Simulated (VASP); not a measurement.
# Tc (I4/mmm) in VASP: single point with LDA

Aim: the single point of Tc with LDA.

Everything below comes from runs of VASP 6.6.1. Logs are shortened: lines on timing, memory, paths and dates and some standing lists are left out, and cuts for length are marked.

## (1) The cell of the first run

Symmetry: I4/mmm, No. 139, tetragonal system. Conventional cell: a = 3.878 Å, b = 3.878 Å, c = 7.937 Å, α = 90.00°, β = 90.00°, γ = 90.00°. Within 5.1 Å of Tc (site symmetry 4/mmm) lie 12 Tc at 3.88 to 4.82 Å.

## (2) Single point, LDA

INCAR reads:

```
ALGO     = Normal         # electronic algorithm
EDIFF    = 1E-6           # SCF threshold, eV
ENCUT    = 500            # plane-wave cutoff, eV
GGA      = CA             # functional
GGA_COMPAT= F            
ISIF     = 2              # what is computed and relaxed
ISMEAR   = -1             # smearing method
LASPH    = T              # aspherical terms in the spheres
LCHARG   = F              # write CHGCAR
LREAL    = F              # projectors in reciprocal space
LWAVE    = F              # write WAVECAR
NBANDS   = 12             # bands
NELM     = 120            # most SCF steps
PREC     = Accurate       # precision mode
SIGMA    = 0.15           # smearing width, eV
```

KPOINTS reads:

```
k-points
0
Gamma
  8 8 8
```

POSCAR reads:

```
Tc
1.0
   -1.9387880000      1.9387880000      3.9682870000
    1.9387880000     -1.9387880000      3.9682870000
    1.9387880000      1.9387880000     -3.9682870000
Tc
1
Direct
    0.0000000000      0.0000000000      0.0000000000
```

Potentials or basis: VASP PAW LDA potentials, release 64 (Tc_pv).

Started as:

```console
cat potpaw_LDA.64/Tc_pv/POTCAR > POTCAR
mpirun -np 1 vasp_std > vasp.out
```

OUTCAR:

```text
EDIFF = 1E-6
   ENCUT = 500
   GGA = CA
   ISIF = 2
   ISMEAR = -1
   LASPH = T
   LREAL = F
   NELM = 120
   PREC = Accurate

 ion  position               nearest neighbor table
   1  0.000  0.000  0.000-

  LATTYP: Found a body centered tetragonal cell.
 ALAT       =     3.8775760000
 C/A-ratio  =     2.0467874775

  Lattice vectors:

 A1 = (  -1.9387880000,   1.9387880000,   3.9682870000)
 A2 = (   1.9387880000,  -1.9387880000,   3.9682870000)
 A3 = (   1.9387880000,   1.9387880000,  -3.9682870000)

Analysis of symmetry for initial positions (statically):
=====================================================================
 Subroutine PRICEL returns:
 Original cell was already a primitive cell.

 Routine SETGRP: Setting up the symmetry group for a
 body centered tetragonal supercell.

 Subroutine GETGRP returns: Found 16 space group operations
 (whereof 16 operations were pure point group operations)
 out of a pool of 16 trial point group operations.

The static configuration has the point symmetry D_4h.

Analysis of symmetry for dynamics (positions and initial velocities):
=====================================================================
 Subroutine PRICEL returns:
 Original cell was already a primitive cell.

 Routine SETGRP: Setting up the symmetry group for a
 body centered tetragonal supercell.

 Subroutine GETGRP returns: Found 16 space group operations
 (whereof 16 operations were pure point group operations)
 out of a pool of 16 trial point group operations.

The dynamic configuration has the point symmetry D_4h.

 Subroutine INISYM returns: Found 16 space group operations
 (whereof 16 operations are pure point group operations),
 and found     1 'primitive' translations

----------------------------------------------------------------------------------------

                                     Primitive cell

  volume of cell :      59.6656

  direct lattice vectors                    reciprocal lattice vectors
    -1.938788000  1.938788000  3.968287000     0.000000000  0.257893075  0.125998951
     1.938788000 -1.938788000  3.968287000     0.257893075  0.000000000  0.125998951
     1.938788000  1.938788000 -3.968287000     0.257893075  0.257893075  0.000000000

  length of vectors
     4.823390875  4.823390875  4.823390875     0.287027131  0.287027131  0.364715885

  position of ions in fractional coordinates (direct lattice)
     0.000000000  0.000000000  0.000000000

  ion indices of the primitive-cell ions
   primitive index   ion index
                 1           1

----------------------------------------------------------------------------------------

 KPOINTS: k-points

Automatic generation of k-mesh.
 Grid dimensions read from file:
 generate k-points for:    8    8    8

 Generating k-lattice:

  Cartesian coordinates                     Fractional coordinates (reciprocal lattice)
     0.000000000  0.032236634  0.015749869     0.125000000  0.000000000  0.000000000
     0.032236634  0.000000000  0.015749869     0.000000000  0.125000000  0.000000000
     0.032236634  0.032236634  0.000000000     0.000000000  0.000000000  0.125000000

  Length of vectors
     0.035878391  0.035878391  0.045589486

  Shift w.r.t. Gamma in fractional coordinates (k-lattice)
     0.000000000  0.000000000  0.000000000

 Subroutine IBZKPT returns following result:
 ===========================================

 Found     59 irreducible k-points:

 Following reciprocal coordinates:
            Coordinates               Weight
  0.000000  0.000000  0.000000      1.000000
  0.125000 -0.000000  0.000000      8.000000
  0.250000 -0.000000  0.000000      8.000000
  0.375000 -0.000000  0.000000      8.000000
  0.500000 -0.000000  0.000000      4.000000
  0.125000  0.125000  0.000000      8.000000
[... 16 lines left out ...]
  0.250000  0.125000  0.125000     16.000000
  0.375000  0.125000  0.125000      8.000000
 [... further k-points ...]
   k-points           NKPTS =     59   k-points in BZ     NKDIM =     59   number of bands    NBANDS=     12
   number of dos      NEDOS =    301   number of ions     NIONS =      1
   total plane-waves  NPLWV =  46656
   dimension x,y,z NGX =    36 NGY =   36 NGZ =   36
   dimension x,y,z NGXF=    72 NGYF=   72 NGZF=   72
   ions per type =               1
   NGX,Y,Z   is equivalent  to a cutoff of  12.41, 12.41, 12.41 a.u.
   NGXF,Y,Z  is equivalent  to a cutoff of  24.82, 24.82, 24.82 a.u.
 SYSTEM =  unknown system
   PREC   = accura    normal or accurate (medium, high low for compatibility)
   ISTART =      0    job   : 0-new  1-cont  2-samecut
   ICHARG =      2    charge: 1-file 2-atom 10-const
   ISPIN  =      1    spin polarized calculation?
   LNONCOLLINEAR =      F non collinear calculations
   LSORBIT =      F    spin-orbit coupling
   LASPH  =      T    aspherical Exc in radial PAW
   ENCUT  =  500.0 eV  36.75 Ry    6.06 a.u.   8.79  8.79  8.79*2*pi/ulx,y,z
   NELM   =    120;   NELMIN=  2; NELMDL= -5     # of ELM steps
   EDIFF  = 0.1E-05   stopping-criterion for ELM
   LREAL  =      F    real-space projection
   EDIFFG = 0.1E-04   stopping-criterion for IOM
   NSW    =      0    number of steps for IOM
   IBRION =     -1    ionic relax: 0-MD 1-quasi-New 2-CG
   NFREE  =      0    steps in history (QN), initial steepest desc. (CG)
   ISIF   =      2    stress and relaxation
   ISYM   =      2    0-nonsym 1-usesym 2-fastsym
   POTIM  = 0.5000    time-step for ionic-motion
   TEBEG  =    0.0;   TEEND  =   0.0 temperature during run
   PSTRESS=    0.0 pullay stress
   NELECT =      13.0000    total number of electrons
   NUPDOWN=      -1.0000    fix difference up-down
   EMIN   =  10.00;   EMAX   =-10.00  energy-range for DOS
   EFERMI =   0.00;   METHOD = LEGACY
   ISMEAR =    -1;   SIGMA  =   0.15  broadening in eV -4-tet -1-fermi 0-gaus
   EFERMI_NEDOS =   21; number of points for ismear=-14 and -15
   IALGO  =     38    algorithm
   IMIX   =      4    mixing-type and parameters
     AMIX     =   0.40;   BMIX     =  1.00
     AMIX_MAG =   1.60;   BMIX_MAG =  1.00
  volume/ion in A,a.u.               =      59.67       402.64
  Fermi-wavevector in a.u.,A,eV,Ry     =   0.985102  1.861574 13.203457  0.970427
  Thomas-Fermi vector in A             =   2.116385
   LORBIT       =      0    0 simple, 1 ext, 2 COOP (PROOUT), +10 PAW based schemes
   GGA     = CA    functional components
   LHFCALC =     F    Hartree Fock is set to
   AEXX    =    0.0000 exact exchange contribution
   IVDW    =     0    specifies the selected vdW correction
   LEPSILON=     F    determine dielectric tensor
   LRPA    =     F    only Hartree local field effects (RPA)
 non-spin polarized calculation
  energy-cutoff  :      500.00
  volume of cell :       59.67
 maximum number of plane-waves:      1526
   NGX = 17   NGY = 17   NGZ = 17

 number of electron      12.9999998 magnetization

 Free energy of the ion-electron system (eV)
  ---------------------------------------------------
  ext. energy  EPLUGINS =         0.00000000
  ---------------------------------------------------
  free energy    TOTEN  =        -3.53558825 eV

  energy without entropy =       -2.89475677  energy(sigma->0) =       -3.21517251

 E-fermi :  -0.5101     XC(G=0):  -7.2185

 val. band max:       -0.5123481565   @ k =  -0.3750  -0.3750   0.1250
 cond. band min:      -0.5073749126   @ k =  -0.1250   0.1250   0.0000
 fundamental gap:      0.0049732440
 Fermi energy:        -0.5101285229

 k-point     1 :       0.0000    0.0000    0.0000
  band No.  band energies     occupation
      1     -38.6386      2.00000
      2     -38.6298      2.00000
      3     -38.6298      2.00000
      4      -2.7488      2.00000
      5      -1.1928      1.97911
      6      -0.9020      1.86334
      7      -0.4745      0.88187
      8      -0.4745      0.88187
      9      -0.1899      0.21153
     10       6.8826      0.00000
     11       9.3574      0.00000
     12       9.3574      0.00000

 k-point     2 :       0.1250   -0.0000    0.0000
  band No.  band energies     occupation
      1     -38.6385      2.00000
      2     -38.6317      2.00000
      3     -38.6297      2.00000
      4      -2.5423      2.00000
      5      -1.1332      1.96907
      6      -0.8636      1.82687
      7      -0.5360      1.08608
      8      -0.4546      0.81691
      9      -0.2399      0.28329
     10       6.5385      0.00000
     11       7.8956      0.00000
     12       9.4760      0.00000

 k-point     3 :       0.2500   -0.0000    0.0000
  band No.  band energies     occupation
      1     -38.6384      2.00000
      2     -38.6362      2.00000
      3     -38.6294      2.00000
      4      -1.9936      1.99990
      5      -0.9906      1.92191
      6      -0.7785      1.71358
      7      -0.5724      1.20469
      8      -0.4176      0.70094
      9      -0.3445      0.49801
     10       5.1965      0.00000
     11       6.2352      0.00000
     12       8.8419      0.00000
[... 286 lines left out ...]
 k-point    23 :       0.2500    0.1250    0.1250
  band No.  band energies     occupation
      1     -38.6403      2.00000
      2     -38.6378      2.00000
      3     -38.6355      2.00000
      4      -1.0652      1.95177
      5      -0.8532      1.81557
      6      -0.6875      1.53067
      7      -0.6183      1.34564
      8      -0.3738      0.57444
      9       0.2968      0.00918
     10       3.7191      0.00000
     11       5.8720      0.00000
     12       6.8735      0.00000

 k-point    24 :       0.3750    0.1250    0.1250
  band No.  band energies     occupation
      1     -38.6421      2.00000
      2     -38.6377      2.00000
      3     -38.6353      2.00000
      4      -1.0307      1.93967
      5      -0.9223      1.87959
      6      -0.6498      1.43456
      7      -0.6061      1.30951
      8      -0.3176      0.43392
      9       1.5241      0.00000
     10       2.0605      0.00000
     11       5.8885      0.00000
     12       6.8375      0.00000

 [... further k-points ...]

------------------------ aborting loop because EDIFF is reached ----------------------------------------

  FORCE on cell =-STRESS in cart. coord.  units (eV):
  Direction    XX          YY          ZZ          XY          YZ          ZX
  --------------------------------------------------------------------------------------
  -------------------------------------------------------------------------------------
  Total       -4.6721120     -4.6721120     -2.6721936      0.0000000      0.0000000      0.0000000
  in kB     -125.4585073   -125.4585073    -71.7554321      0.0000000      0.0000000      0.0000000
  external PRESSURE =    -107.5574823 kB  Pullay stress =       0.0000000 kB

 VOLUME and BASIS-vectors are now :
 -----------------------------------------------------------------------------
  energy-cutoff  :      500.00
  volume of cell :       59.67
      direct lattice vectors                 reciprocal lattice vectors
    -1.938788000  1.938788000  3.968287000     0.000000000  0.257893075  0.125998951
     1.938788000 -1.938788000  3.968287000     0.257893075  0.000000000  0.125998951
     1.938788000  1.938788000 -3.968287000     0.257893075  0.257893075  0.000000000

 POSITION                                       TOTAL-FORCE (eV/Angst)
 -----------------------------------------------------------------------------------
      0.00000      0.00000      0.00000        -0.000000      0.000000     -0.000000
 -----------------------------------------------------------------------------------
    total drift:                               -0.000000      0.000000      0.000000

  FREE ENERGIE OF THE ION-ELECTRON SYSTEM (eV)
  ---------------------------------------------------
  free  energy   TOTEN  =        -3.5355882520 eV

  energy  without entropy=       -2.8947567698  energy(sigma->0) =       -3.21517251
```

Run time: 44 s. Hardware: 1 thread of Intel Xeon 8481C, shared host; peak memory 0.18 GiB.

What came out:

* Free energy: -3.5356 eV
* Pressure: -10.8 GPa
* Band gap on the k mesh: zero (an odd number of electrons rules out a gap without spin polarisation)

Stress tensor (GPa, compression positive):
```
-12.55   0.00   0.00
  0.00 -12.55   0.00
  0.00   0.00  -7.18
```

Caveat: the stress differs along the axes, from -13 to -7 GPa.
